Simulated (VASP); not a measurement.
Wanted: the native input for a VASP 6.6.1 run.

```
Task                   : relaxation of the atoms
Functional             : r2SCAN
Potentials or basis    : VASP PAW PBE potentials, release 64 (Ta_pv, N)
Cutoff                 : 520 eV
k mesh                 : 12 × 12 × 1
Occupations            : gaussian, width 0.1 eV
Spin                   : no spin polarisation
Dipole correction      : yes
Further INCAR settings : ALGO = Normal; EDIFF = 1e-07; IBRION = 2; EDIFFG = -0.02; NSW = 80
```

System: TaN, a slab with vacuum.

```
Ta N
1.0
     3.10882    0.00000    0.00000
    -1.55441    2.69232    0.00000
     0.00000    0.00000   26.42253
Ta N
5 5
Direct
  0.33333 0.66667 0.28385
  0.00000 0.00000 0.37992
  0.66667 0.33333 0.47598
  0.33333 0.66667 0.57205
  0.00000 0.00000 0.66812
  0.66667 0.33333 0.33188
  0.33333 0.66667 0.42795
  0.00000 0.00000 0.52402
  0.66667 0.33333 0.62008
  0.33333 0.66667 0.71615
```

The input as run:

POSCAR

```
TaN
1.0
    3.1088180372      0.0000000000      0.0000000000
   -1.5544090186      2.6923153960      0.0000000000
    0.0000000000      0.0000000000     26.4225268414
Ta N
5 5
Direct
    0.3333333333      0.6666666667      0.2838487040
    0.0000000000      0.0000000000      0.3799159467
    0.6666666667      0.3333333333      0.4759831893
    0.3333333333      0.6666666667      0.5720504320
    0.0000000000      0.0000000000      0.6681176747
    0.6666666667      0.3333333333      0.3318823253
    0.3333333333      0.6666666667      0.4279495680
    0.0000000000      0.0000000000      0.5240168107
    0.6666666667      0.3333333333      0.6200840533
    0.3333333333      0.6666666667      0.7161512960
```

INCAR.step1

```
SYSTEM = TaN
PREC     = Accurate       ! precision mode
ENCUT    = 520            ! plane-wave cutoff, eV
ISMEAR   = 0              ! smearing method
SIGMA    = 0.1            ! smearing width, eV
LREAL    = .False.        ! projectors in reciprocal space
LASPH    = .True.         ! aspherical terms in the spheres
NELM     = 80             ! most SCF steps
LDIPOL   = .True.       
IDIPOL   = 3            
DIPOL    = 0.5 0.5 0.500
GGA      = PE             ! functional
ALGO     = Normal         ! electronic algorithm
EDIFF    = 1E-4           ! SCF threshold, eV
LWAVE    = .True.         ! write WAVECAR
LCHARG   = .False.        ! write CHGCAR
KPAR     = 4
```

INCAR.step2

```
SYSTEM = TaN
PREC     = Accurate       ! precision mode
ENCUT    = 520            ! plane-wave cutoff, eV
EDIFF    = 1E-7           ! SCF threshold, eV
ISMEAR   = 0              ! smearing method
SIGMA    = 0.1            ! smearing width, eV
LREAL    = .False.        ! projectors in reciprocal space
LASPH    = .True.         ! aspherical terms in the spheres
NELM     = 80             ! most SCF steps
ALGO     = Normal         ! electronic algorithm
ISIF     = 2              ! what is computed and relaxed
LWAVE    = .False.        ! write WAVECAR
LCHARG   = .False.        ! write CHGCAR
LDIPOL   = .True.       
IDIPOL   = 3            
DIPOL    = 0.5 0.5 0.500
METAGGA  = R2SCAN         ! meta-GGA
LMIXTAU  = .True.       
IBRION   = 2              ! ionic algorithm
NSW      = 80             ! ionic steps
EDIFFG   = -0.02          ! ionic threshold
ISTART   = 1            
KPAR     = 4
```

KPOINTS

```
regular mesh
0
Gamma
  12 12 1
  0 0 0
```

Potentials or basis: VASP PAW PBE potentials, release 64 (Ta_pv, N).

Command:

```bash
$ cat potpaw_PBE.64/Ta_pv/POTCAR potpaw_PBE.64/N/POTCAR > POTCAR
$ cp INCAR.step1 INCAR
$ mpirun -np 4 vasp_std > vasp.out
$ cp INCAR.step2 INCAR
$ mpirun -np 4 vasp_std > vasp.out
```

Results of the run:

The energy gained by relaxing is 115.0 meV/atom, the ionic steps are 11 and the largest force after relaxing is 0.014 eV/Å. The band gap on the k mesh is zero (bands 40 and 41 overlap by 1.60 eV).

Caveat: the PAW data sets were made with another functional, which shifts forces and pressure a little; spin-orbit coupling is left out, which moves the levels of the heavy elements.

Run time: 48 min on 4 MPI ranks on Intel(R) Xeon(R) 6975P-C (Granite Rapids), with other jobs on the host, peak memory 0.49 GiB a rank.
